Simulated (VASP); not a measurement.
# Al2O3 (P1) in VASP: further runs

The runs below take Al2O3 through single point, with PBE.

Program: VASP 6.6.1. These are calculated values, not measurements. Logs are shortened: lines on timing, memory, paths and dates and some standing lists are left out, and cuts for length are marked.

## 1. The cell of the first run

The typed cell holds 10 atoms: a = 4.843 Å, b = 10.285 Å, c = 2.902 Å, α = 89.39°, β = 94.66°, γ = 84.03°.

## 2. Single point, PBE (atoms moved at random and the cell strained at random)

Contents of INCAR:

```
SYSTEM = Al2O3
  PREC = Accurate
  ENCUT = 600
  EDIFF = 1E-6
  ISMEAR = 0
  SIGMA = 0.05
  LREAL = .FALSE.
  LASPH = .TRUE.
  NELM = 120
  ALGO = Normal
  ISIF = 2
  LWAVE = .FALSE.
  LCHARG = .FALSE.
  GGA = PE
  NBANDS = 35
  GGA_COMPAT = .FALSE.
```

Contents of KPOINTS:

```
Automatic mesh
0
G
  6 4 8
  0 0 0
```

Contents of POSCAR:

```
Al2O3
1.0
    4.8322264209      0.2565892637     -0.1912528524
    0.5283807577     10.2709553995      0.0625654165
   -0.1228043931      0.0195088563      2.8995729717
Al O
4 6
Direct
    0.4096112323      0.3126416615      0.6259652469
    0.5817737743      0.6336029643      0.2264663135
    0.9524273814      0.1701163293     -0.1359221889
    0.0152816552      0.8508241149     -0.0240756188
    0.7902740022      0.2555205517      0.5446205520
   -0.1800337744     -0.0339462743     -0.1461186020
    0.8396496409      0.7493157274      0.0214667996
    0.2404872803      0.2746867599      0.2109400758
    0.3790440920      0.7857348522      0.5901580188
    0.4714847159      0.5015033132      0.5864994031
```

Potentials or basis: VASP PAW PBE potentials, release 64 (Al, O).

On the command line:

```sh
cat potpaw_PBE.64/Al/POTCAR potpaw_PBE.64/O/POTCAR > POTCAR
mpirun -np 1 vasp_std > vasp.out
```

OUTCAR:

```text
SYSTEM = Al2O3
   PREC = Accurate
   ENCUT = 600
   EDIFF = 1E-6
   ISMEAR = 0
   LREAL = .FALSE.
   LASPH = .TRUE.
   NELM = 120
   ISIF = 2
   GGA = PE

 ion  position               nearest neighbor table
   1  0.410  0.313  0.626-   8 1.48   5 1.91   8 2.00  10 2.00   3 2.90   3 2.90
   2  0.582  0.634  0.226-  10 1.85   7 1.94   9 2.10  10 2.37   9 2.48   4 3.33
   3  0.952  0.170  0.864-   5 1.40   8 2.05   6 2.26   5 2.33   1 2.90   1 2.90   4 3.28
   4  0.015  0.851  0.976-   7 1.43   6 1.46   9 2.21   9 2.44   3 3.28   2 3.33
   5  0.790  0.256  0.545-   3 1.40   1 1.91   3 2.33
   6  0.820  0.966  0.854-   4 1.46   3 2.26
   7  0.840  0.749  0.021-   4 1.43   2 1.94
   8  0.240  0.275  0.211-   1 1.48   1 2.00   3 2.05
   9  0.379  0.786  0.590-   2 2.10   4 2.21   4 2.44   2 2.48
  10  0.471  0.502  0.586-   2 1.85   1 2.00   2 2.37

  LATTYP: Found a triclinic cell.
 ALAT       =     4.8428119813
 B/A-ratio  =     2.2513744358
 C/A-ratio  =     0.5992877545
 COS(alpha) =     0.0461353925
 COS(beta)  =     0.0813208877
 COS(gamma) =     0.3461314697

  Lattice vectors:

 A1 = (   4.8322264209,   0.2565892637,  -0.1912528524)
 A2 = (   4.3038456632, -10.0143661358,  -0.2538182689)
 A3 = (   0.1228043931,  -0.0195088563,  -2.8995729717)

Analysis of symmetry for initial positions (statically):
=====================================================================
 Subroutine PRICEL returns:
 Original cell was already a primitive cell.

 Routine SETGRP: Setting up the symmetry group for a
 triclinic supercell.

 Subroutine GETGRP returns: Found  1 space group operations
 (whereof  1 operations were pure point group operations)
 out of a pool of  2 trial point group operations.

The static configuration has the point symmetry C_1 .

Analysis of symmetry for dynamics (positions and initial velocities):
=====================================================================
 Subroutine PRICEL returns:
 Original cell was already a primitive cell.

 Routine SETGRP: Setting up the symmetry group for a
 triclinic supercell.

 Subroutine GETGRP returns: Found  1 space group operations
 (whereof  1 operations were pure point group operations)
 out of a pool of  2 trial point group operations.

The dynamic configuration has the point symmetry C_1 .

 Subroutine INISYM returns: Found  1 space group operations
 (whereof  1 operations are pure point group operations),
 and found     1 'primitive' translations

----------------------------------------------------------------------------------------

                                     Primitive cell

  volume of cell :     143.2662

  direct lattice vectors                    reciprocal lattice vectors
     4.832226421  0.256589264 -0.191252852     0.207865935 -0.010747558  0.008875970
     0.528380758 10.270955400  0.062565416    -0.005219168  0.097635770 -0.000877957
    -0.122804393  0.019508856  2.899572972     0.013823240 -0.002815630  0.345482764

  length of vectors
     4.842811981 10.284727778  2.902237918     0.208332762  0.097779109  0.345770661

  position of ions in fractional coordinates (direct lattice)
     0.409611232  0.312641662  0.625965247
     0.581773774  0.633602964  0.226466313
     0.952427381  0.170116329  0.864077811
     0.015281655  0.850824115  0.975924381
     0.790274002  0.255520552  0.544620552
     0.819966226  0.966053726  0.853881398
     0.839649641  0.749315727  0.021466800
     0.240487280  0.274686760  0.210940076
     0.379044092  0.785734852  0.590158019
     0.471484716  0.501503313  0.586499403

  ion indices of the primitive-cell ions
   primitive index   ion index
                 1           1
                 2           2
                 3           3
                 4           4
                 5           5
                 6           6
                 7           7
                 8           8
                 9           9
                10          10

----------------------------------------------------------------------------------------

 KPOINTS: Automatic mesh

Automatic generation of k-mesh.
 Grid dimensions read from file:
 generate k-points for:    6    4    8

 Generating k-lattice:

  Cartesian coordinates                     Fractional coordinates (reciprocal lattice)
     0.034644322 -0.001791260  0.001479328     0.166666667 -0.000000000  0.000000000
    -0.001304792  0.024408942 -0.000219489    -0.000000000  0.250000000 -0.000000000
     0.001727905 -0.000351954  0.043185345    -0.000000000  0.000000000  0.125000000

  Length of vectors
     0.034722127  0.024444777  0.043221333

  Shift w.r.t. Gamma in fractional coordinates (k-lattice)
     0.000000000  0.000000000  0.000000000

 Subroutine IBZKPT returns following result:
 ===========================================

 Found    100 irreducible k-points:

 Following reciprocal coordinates:
            Coordinates               Weight
  0.000000  0.000000  0.000000      1.000000
  0.166667 -0.000000  0.000000      2.000000
  0.333333 -0.000000  0.000000      2.000000
  0.500000 -0.000000 -0.000000      1.000000
  0.000000  0.250000  0.000000      2.000000
  0.166667  0.250000  0.000000      2.000000
[... 16 lines left out ...]
  0.333333  0.250000  0.125000      2.000000
  0.500000  0.250000  0.125000      2.000000
 [... further k-points ...]
   k-points           NKPTS =    100   k-points in BZ     NKDIM =    100   number of bands    NBANDS=     35
   number of dos      NEDOS =    301   number of ions     NIONS =     10
   total plane-waves  NPLWV =  80640
   dimension x,y,z NGX =    40 NGY =   84 NGZ =   24
   dimension x,y,z NGXF=    80 NGYF=  168 NGZF=   48
   ions per type =               4   6
   NGX,Y,Z   is equivalent  to a cutoff of  13.73, 13.58, 13.75 a.u.
   NGXF,Y,Z  is equivalent  to a cutoff of  27.46, 27.16, 27.50 a.u.
 SYSTEM =  Al2O3
   PREC   = accura    normal or accurate (medium, high low for compatibility)
   ISTART =      0    job   : 0-new  1-cont  2-samecut
   ICHARG =      2    charge: 1-file 2-atom 10-const
   ISPIN  =      1    spin polarized calculation?
   LNONCOLLINEAR =      F non collinear calculations
   LSORBIT =      F    spin-orbit coupling
   LASPH  =      T    aspherical Exc in radial PAW
   ENCUT  =  600.0 eV  44.10 Ry    6.64 a.u.   9.67 20.54  5.80*2*pi/ulx,y,z
   NELM   =    120;   NELMIN=  2; NELMDL= -5     # of ELM steps
   EDIFF  = 0.1E-05   stopping-criterion for ELM
   LREAL  =      F    real-space projection
   EDIFFG = 0.1E-04   stopping-criterion for IOM
   NSW    =      0    number of steps for IOM
   IBRION =     -1    ionic relax: 0-MD 1-quasi-New 2-CG
   NFREE  =      0    steps in history (QN), initial steepest desc. (CG)
   ISIF   =      2    stress and relaxation
   ISYM   =      2    0-nonsym 1-usesym 2-fastsym
   POTIM  = 0.5000    time-step for ionic-motion
   TEBEG  =    0.0;   TEEND  =   0.0 temperature during run
   PSTRESS=    0.0 pullay stress
   NELECT =      48.0000    total number of electrons
   NUPDOWN=      -1.0000    fix difference up-down
   EMIN   =  10.00;   EMAX   =-10.00  energy-range for DOS
   EFERMI =   0.00;   METHOD = LEGACY
   ISMEAR =     0;   SIGMA  =   0.05  broadening in eV -4-tet -1-fermi 0-gaus
   EFERMI_NEDOS =   21; number of points for ismear=-14 and -15
   IALGO  =     38    algorithm
   IMIX   =      4    mixing-type and parameters
     AMIX     =   0.40;   BMIX     =  1.00
     AMIX_MAG =   1.60;   BMIX_MAG =  1.00
  volume/ion in A,a.u.               =      14.33        96.68
  Fermi-wavevector in a.u.,A,eV,Ry     =   1.137035  2.148685 17.590286  1.292850
  Thomas-Fermi vector in A             =   2.273740
   LORBIT       =      0    0 simple, 1 ext, 2 COOP (PROOUT), +10 PAW based schemes
   GGA     = PE    functional components
   LHFCALC =     F    Hartree Fock is set to
   AEXX    =    0.0000 exact exchange contribution
   IVDW    =     0    specifies the selected vdW correction
   LEPSILON=     F    determine dielectric tensor
   LRPA    =     F    only Hartree local field effects (RPA)
 non-spin polarized calculation
 Gauss-broadening in eV      SIGMA  =   0.05
  energy-cutoff  :      600.00
  volume of cell :      143.27
 maximum number of plane-waves:      4810
   NGX = 19   NGY = 41   NGZ = 11

 number of electron      47.9999995 magnetization

 Free energy of the ion-electron system (eV)
  ---------------------------------------------------
  ext. energy  EPLUGINS =         0.00000000
  ---------------------------------------------------
  free energy    TOTEN  =       -56.70785802 eV

  energy without entropy =      -56.70605085  energy(sigma->0) =      -56.70695444

 E-fermi :   3.1924     XC(G=0):  -8.8157

 val. band max:        3.1505149263   @ k =  -0.1667  -0.2500   0.1250
 cond. band min:       3.2045808218   @ k =   0.1667  -0.0000   0.1250
 fundamental gap:      0.0540658955
 Fermi energy:         3.1923934447

 k-point     1 :       0.0000    0.0000    0.0000
  band No.  band energies     occupation
      1     -18.9453      2.00000
      2     -17.5650      2.00000
      3     -15.2872      2.00000
      4     -14.8864      2.00000
      5     -14.2106      2.00000
      6     -12.8054      2.00000
[... 27 lines left out ...]
     34      11.4125      0.00000
     35      11.6544      0.00000

 k-point     2 :       0.1667   -0.0000    0.0000
  band No.  band energies     occupation
      1     -18.8936      2.00000
      2     -17.6396      2.00000
      3     -15.2663      2.00000
      4     -14.8854      2.00000
      5     -14.2023      2.00000
      6     -12.8533      2.00000
[... 27 lines left out ...]
     34      11.3468      0.00000
     35      11.7592      0.00000

 k-point     3 :       0.3333   -0.0000    0.0000
  band No.  band energies     occupation
      1     -18.7680      2.00000
      2     -17.8100      2.00000
      3     -15.2224      2.00000
      4     -14.8844      2.00000
      5     -14.1832      2.00000
      6     -12.9521      2.00000
[... 27 lines left out ...]
     34      11.1173      0.00000
     35      11.7943      0.00000

 k-point     4 :       0.5000   -0.0000   -0.0000
  band No.  band energies     occupation
      1     -18.6858      2.00000
      2     -17.9142      2.00000
      3     -15.1994      2.00000
      4     -14.8846      2.00000
      5     -14.1721      2.00000
      6     -13.0033      2.00000
[... 27 lines left out ...]
     34      11.1267      0.00000
     35      11.3628      0.00000

 k-point     5 :       0.0000    0.2500    0.0000
  band No.  band energies     occupation
      1     -18.9453      2.00000
      2     -17.5650      2.00000
      3     -15.2894      2.00000
      4     -14.8823      2.00000
      5     -14.2127      2.00000
      6     -12.8053      2.00000
[... 638 lines left out ...]
 k-point    22 :       0.1667    0.2500    0.1250
  band No.  band energies     occupation
      1     -18.7939      2.00000
      2     -17.6153      2.00000
      3     -15.1942      2.00000
      4     -14.8185      2.00000
      5     -14.1506      2.00000
      6     -12.8154      2.00000
[... 27 lines left out ...]
     34      11.3358      0.00000
     35      11.6357      0.00000

 k-point    23 :       0.3333    0.2500    0.1250
  band No.  band energies     occupation
      1     -18.6725      2.00000
      2     -17.7759      2.00000
      3     -15.1548      2.00000
      4     -14.8182      2.00000
      5     -14.1326      2.00000
      6     -12.9022      2.00000
[... 27 lines left out ...]
     34      11.1113      0.00000
     35      12.0402      0.00000

 k-point    24 :       0.5000    0.2500    0.1250
  band No.  band energies     occupation
      1     -18.6102      2.00000
      2     -17.8537      2.00000
      3     -15.1390      2.00000
      4     -14.8181      2.00000
      5     -14.1273      2.00000
      6     -12.9325      2.00000
[... 27 lines left out ...]
     34      11.1227      0.00000
     35      11.9289      0.00000

 [... further k-points ...]

------------------------ aborting loop because EDIFF is reached ----------------------------------------

  FORCE on cell =-STRESS in cart. coord.  units (eV):
  Direction    XX          YY          ZZ          XY          YZ          ZX
  --------------------------------------------------------------------------------------
  -------------------------------------------------------------------------------------
  Total       15.4229047     11.8306140     17.6010190     -7.4077749    -12.9790041     19.0678203
  in kB      172.4777163    132.3043435    196.8360457    -82.8427665   -145.1470416    213.2396049
  external PRESSURE =     167.2060351 kB  Pullay stress =       0.0000000 kB

 VOLUME and BASIS-vectors are now :
 -----------------------------------------------------------------------------
  energy-cutoff  :      600.00
  volume of cell :      143.27
      direct lattice vectors                 reciprocal lattice vectors
     4.832226421  0.256589264 -0.191252852     0.207865935 -0.010747558  0.008875970
     0.528380758 10.270955400  0.062565416    -0.005219168  0.097635770 -0.000877957
    -0.122804393  0.019508856  2.899572972     0.013823240 -0.002815630  0.345482764

 POSITION                                       TOTAL-FORCE (eV/Angst)
 -----------------------------------------------------------------------------------
      2.06766      3.32844      1.75625         7.792412      6.931550      8.924613
      3.11824      6.66140      0.58503        -1.611964      3.234533     -0.412549
      4.58612      2.00850      2.33395         7.729549    -12.528027     13.131634
      0.40356      8.76174      2.88007        18.556291     -0.711653      0.835914
      3.88691      2.83784      1.44401       -10.651249      9.546979    -11.321842
      4.36785     10.14935      2.37951        -4.974562     14.848573     -2.858529
      4.45066      7.91205     -0.05146       -10.210707    -15.576210      3.093712
      1.28132      2.88712      0.58283        -5.200168     -4.501498    -11.442810
      2.17432      8.17902      1.68787        -2.336925     -0.998788     -0.604994
      2.47128      5.28334      1.64180         0.907322     -0.245458      0.654852
 -----------------------------------------------------------------------------------
    total drift:                               -0.000027      0.000856      0.000591

  FREE ENERGIE OF THE ION-ELECTRON SYSTEM (eV)
  ---------------------------------------------------
  free  energy   TOTEN  =       -56.7078580233 eV

  energy  without entropy=      -56.7060508468  energy(sigma->0) =      -56.70695444
```

It took 10 min on 1 thread of Intel Xeon 8259CL, shared host; peak memory 0.56 GiB.

What came out:

| Property | Result |
| --- | --- |
| Free energy | -56.7079 eV |
| Pressure | 16.7 GPa |
| Largest force | 19.727 eV/Å |
| Band gap on the k mesh | zero (filled and empty bands overlap) |

Forces in eV/Å, atoms in the order of the input:
```
Al    7.792   6.932   8.925
Al   -1.612   3.235  -0.413
Al    7.730 -12.528  13.132
Al   18.556  -0.712   0.836
O   -10.651   9.547 -11.322
O    -4.975  14.849  -2.859
O   -10.211 -15.576   3.094
O    -5.200  -4.501 -11.443
O    -2.337  -0.999  -0.605
O     0.907  -0.245   0.655
```

Stress tensor (GPa, compression positive):
```
 17.25  -8.28  21.32
 -8.28  13.23 -14.51
 21.32 -14.51  19.68
```

Levels at points of the mesh, in eV from the Fermi level:
| k point | band 20 | band 21 | band 22 | band 23 | band 24 | band 25 | band 26 | band 27 | band 28 | band 29 |
| --- | --- | --- | --- | --- | --- | --- | --- | --- | --- | --- |
| (0.00, 0.00, 0.00) | -1.84 | -1.56 | -1.10 | -0.71 | -0.30 | 0.19 | 1.97 | 2.44 | 3.73 | 4.01 |
| (0.50, 0.00, 0.00) | -1.93 | -1.43 | -1.11 | -1.03 | -0.27 | 0.32 | 1.93 | 2.90 | 4.12 | 4.24 |
| (0.00, 0.50, 0.00) | -1.90 | -1.56 | -1.10 | -0.34 | -0.24 | 0.18 | 1.33 | 2.99 | 3.53 | 3.98 |
| (0.50, 0.50, 0.00) | -1.87 | -1.43 | -1.13 | -1.04 | -0.26 | 0.25 | 2.06 | 2.72 | 3.93 | 4.68 |
| (0.00, 0.00, 0.50) | -2.74 | -2.26 | -1.92 | -1.46 | -0.50 | 1.87 | 2.56 | 3.87 | 4.58 | 4.90 |
| (0.50, 0.00, 0.50) | -2.48 | -2.35 | -1.69 | -0.91 | -0.10 | 2.02 | 2.26 | 3.62 | 4.21 | 4.54 |
| (0.00, 0.50, 0.50) | -2.74 | -2.30 | -1.88 | -1.46 | -0.50 | 1.87 | 2.58 | 3.87 | 4.60 | 4.86 |
| (0.50, 0.50, 0.50) | -2.47 | -2.37 | -1.65 | -0.94 | -0.10 | 2.00 | 2.31 | 3.52 | 4.25 | 4.63 |

Caveat: the cell differs from its parent crystal (atoms moved at random and the cell strained at random); the stress differs along the axes, from 13 to 20 GPa; semilocal functionals underestimate gaps, and a narrow one can read as zero; forces of over 1 eV/Å act on the atoms, so gaps and moduli don't describe the material at rest.

[end of part 1 of 2]

The gap in the log of VASP goes by the Fermi energy; the results here count the filled bands.